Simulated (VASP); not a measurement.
# Co (P6_3/mmc) in VASP: further runs, part 2 of 2

VASP 6.6.1. Earlier steps stand in the parts before.

## 3. Single point, PBEsol, collinear spin, ferromagnetic start

File INCAR:

```
SYSTEM = Co
PREC = Accurate
ENCUT = 600
EDIFF = 1E-6
ISMEAR = -1
SIGMA = 0.08
LREAL = .FALSE.
LASPH = .TRUE.
NELM = 200
ALGO = Normal
ISIF = 2
LWAVE = .FALSE.
LCHARG = .TRUE.
ISPIN = 2
MAGMOM = 1.6 1.6
LORBIT = 11
LMAXMIX = 4
GGA = PS
LELF = .TRUE.
LVHAR = .TRUE.
NBANDS = 20
GGA_COMPAT = .FALSE.
```

File KPOINTS:

```
Automatic mesh
0
G
  18 18 10
  0 0 0
```

File POSCAR:

```
Co
1.0
    2.4561428268      0.0000000000      0.0000000000
   -1.2280714134      2.1270820833      0.0000000000
    0.0000000000      0.0000000000      3.9715326515
Co
2
Direct
    0.3333333333      0.6666666667      0.2500000000
    0.6666666667      0.3333333333      0.7500000000
```

Potentials or basis: VASP PAW PBE potentials, release 64 (Co).

Launch:

```sh
$ cat potpaw_PBE.64/Co/POTCAR > POTCAR
$ mpirun -np 1 vasp_std > vasp.out
```

OUTCAR:

```text
SYSTEM = Co
   PREC = Accurate
   ENCUT = 600
   EDIFF = 1E-6
   ISMEAR = -1
   LREAL = .FALSE.
   LASPH = .TRUE.
   NELM = 200
   ISIF = 2
   ISPIN = 2
   LORBIT = 11
   GGA = PS

 ion  position               nearest neighbor table
   1  0.333  0.667  0.250-   2 2.44   2 2.44   2 2.44   2 2.44   2 2.44   2 2.44
   2  0.667  0.333  0.750-   1 2.44   1 2.44   1 2.44   1 2.44   1 2.44   1 2.44

  LATTYP: Found a hexagonal cell.
 ALAT       =     2.4561428268
 C/A-ratio  =     1.6169795210

  Lattice vectors:

 A1 = (   2.4561428268,   0.0000000000,   0.0000000000)
 A2 = (  -1.2280714134,   2.1270820833,   0.0000000000)
[... 1321 lines left out ...]

 VOLUME and BASIS-vectors are now :
 -----------------------------------------------------------------------------
  energy-cutoff  :      600.00
  volume of cell :       20.75
      direct lattice vectors                 reciprocal lattice vectors
     2.456142827  0.000000000  0.000000000     0.407142447  0.235063801  0.000000000
    -1.228071413  2.127082083  0.000000000     0.000000000  0.470127602  0.000000000
     0.000000000  0.000000000  3.971532652     0.000000000  0.000000000  0.251791962

 POSITION                                       TOTAL-FORCE (eV/Angst)
 -----------------------------------------------------------------------------------
     -0.00000      1.41805      0.99288         0.000000      0.000000      0.000000
      1.22807      0.70903      2.97865         0.000000     -0.000000      0.000000
 -----------------------------------------------------------------------------------
    total drift:                               -0.000000     -0.000000     -0.000000

  FREE ENERGIE OF THE ION-ELECTRON SYSTEM (eV)
  ---------------------------------------------------
  free  energy   TOTEN  =       -15.4913762466 eV

  energy  without entropy=      -15.4553052469  energy(sigma->0) =      -15.47334075

 total charge

# of ion       s       p       d       tot
------------------------------------------
    1        0.508   0.564   7.290   8.363
    2        0.508   0.564   7.290   8.363
--------------------------------------------------
tot          1.016   1.129  14.580  16.725

 magnetization (x)

# of ion       s       p       d       tot
------------------------------------------
    1       -0.015  -0.052   1.639   1.573
    2       -0.015  -0.052   1.639   1.573
--------------------------------------------------
tot         -0.030  -0.104   3.279   3.145
```

stdout:

```text
POSCAR found type information on POSCAR Co
 POSCAR found :  1 types and       2 ions
 scaLAPACK will be used
 -----------------------------------------------------------------------------
|                                                                             |
|                                                                             |
|     You enforced a specific xc type in the INCAR file but a different       |
|     I HOPE YOU KNOW WHAT YOU ARE DOING!                                     |
|                                                                             |
 -----------------------------------------------------------------------------

 LDA part: xc-table for (Slater+PW92), standard interpolation
 POSCAR, INCAR and KPOINTS ok, starting setup
 FFT: planning ... GRIDC
 FFT: planning ... GRID_SOFT
 FFT: planning ... GRID
 WAVECAR not read
 entering main loop
```

Wall time 4.6 min (1 thread of Oxide Virtual Turin-like, shared host); peak memory 0.24 GiB.

What came out:

```
Free energy                                           : -15.4914 eV
Pressure                                              : -1.0 GPa
Net moment                                            : 3.13 μB per cell
Site moments                                          : Co +1.57 μB
Valence electrons inside the program's atomic spheres : Co 8.36
```

Stress tensor (GPa, compression positive):
```
-0.97  0.00  0.00
 0.00 -0.97  0.00
 0.00  0.00 -1.10
```

Levels at points of the mesh, in eV from the Fermi level:
Spin up:
| k point | band 7 | band 8 | band 9 | band 10 | band 11 | band 12 | band 13 | band 14 |
| --- | --- | --- | --- | --- | --- | --- | --- | --- |
| (0.00, 0.00, 0.00) | -2.28 | -1.90 | -1.90 | -0.72 | -0.72 | -0.15 | 6.76 | 22.30 |
| (0.50, 0.00, 0.00) | -2.19 | -0.58 | -0.47 | -0.41 | 1.44 | 3.54 | 10.01 | 10.71 |
| (0.00, 0.00, 0.50) | -2.69 | -2.69 | -1.05 | -1.05 | -1.05 | -1.05 | 15.51 | 15.51 |
| (0.50, 0.00, 0.50) | -1.00 | -1.00 | -0.48 | -0.48 | 1.64 | 1.64 | 7.66 | 7.66 |
Spin down:
```
           k point  band 3  band 4  band 5  band 6  band 7  band 8  band 9  band 10  band 11  band 12
(0.00, 0.00, 0.00)   -1.07   -1.05   -1.05   -0.65   -0.65   -0.21   -0.21    -0.13     1.10     1.10
(0.50, 0.00, 0.00)   -3.47   -1.93   -1.21   -1.11   -0.67    1.24    1.38     1.41     2.68     4.52
(0.00, 0.00, 0.50)   -1.65   -1.65   -1.12   -1.12   -1.12   -1.12    0.74     0.74     0.74     0.74
(0.50, 0.00, 0.50)   -2.54   -2.54   -0.09   -0.09    0.26    0.26    1.34     1.34     2.32     2.32
```

Caveat: the PAW data sets were made with another functional, which shifts forces and pressure a little.

## 4. Single point, PBEsol, collinear spin, ferromagnetic start

File INCAR:

```
  PREC = Accurate
  ENCUT = 600
  EDIFF = 1E-6
  ISMEAR = -1
  SIGMA = 0.08
  LREAL = F
  LASPH = T
  NELM = 200
  ALGO = Normal
  ISIF = 2
  LWAVE = F
  LCHARG = F
  ISPIN = 2
  MAGMOM = 1.6 1.6
  LORBIT = 11
  LMAXMIX = 4
  GGA = PS
  NBANDS = 20
  GGA_COMPAT = F
```

File KPOINTS:

```
regular mesh
0
Gamma
  18 18 10
```

POSCAR is that of step 3.

Launch:

```sh
$ cat potpaw_PBE.64/Co/POTCAR > POTCAR
$ mpirun -np 1 vasp_std > vasp.out
```

Run time: 4 min. Hardware: 1 thread of Oxide Virtual Turin-like, shared host; peak memory 0.23 GiB.

Results (log left out):

```yaml
Free_energy: -15.4914 eV
Pressure: -1.0 GPa
Net_moment: 3.13 μB per cell
Site_moments: Co +1.57 μB
Valence_electrons_inside_the_program's_atomic_spheres: Co 8.36
```

Stress tensor (GPa, compression positive):
```
-0.97  0.00  0.00
 0.00 -0.97  0.00
 0.00  0.00 -1.10
```

Levels at points of the mesh, in eV from the Fermi level:
Spin up:
```
           k point  band 6  band 7  band 8  band 9  band 10  band 11  band 12  band 13  band 14  band 15
(0.00, 0.00, 0.00)   -2.28   -2.28   -1.90   -1.90    -0.72    -0.72    -0.15     6.76    22.30    25.31
(0.50, 0.00, 0.00)   -2.55   -2.19   -0.58   -0.47    -0.41     1.44     3.54    10.01    10.71    13.14
(0.00, 0.00, 0.50)   -2.69   -2.69   -2.69   -1.05    -1.05    -1.05    -1.05    15.51    15.51    23.06
(0.50, 0.00, 0.50)   -1.76   -1.00   -1.00   -0.48    -0.48     1.64     1.64     7.66     7.66    18.89
```
Spin down:
| k point | band 3 | band 4 | band 5 | band 6 | band 7 | band 8 | band 9 | band 10 | band 11 | band 12 |
| --- | --- | --- | --- | --- | --- | --- | --- | --- | --- | --- |
| (0.00, 0.00, 0.00) | -1.07 | -1.05 | -1.05 | -0.65 | -0.65 | -0.21 | -0.21 | -0.13 | 1.10 | 1.10 |
| (0.50, 0.00, 0.00) | -3.47 | -1.93 | -1.21 | -1.11 | -0.67 | 1.24 | 1.38 | 1.41 | 2.68 | 4.52 |
| (0.00, 0.00, 0.50) | -1.65 | -1.65 | -1.12 | -1.12 | -1.12 | -1.12 | 0.74 | 0.74 | 0.74 | 0.74 |
| (0.50, 0.00, 0.50) | -2.54 | -2.54 | -0.09 | -0.09 | 0.26 | 0.26 | 1.34 | 1.34 | 2.32 | 2.32 |

Caveat: the PAW data sets were made with another functional, which shifts forces and pressure a little.
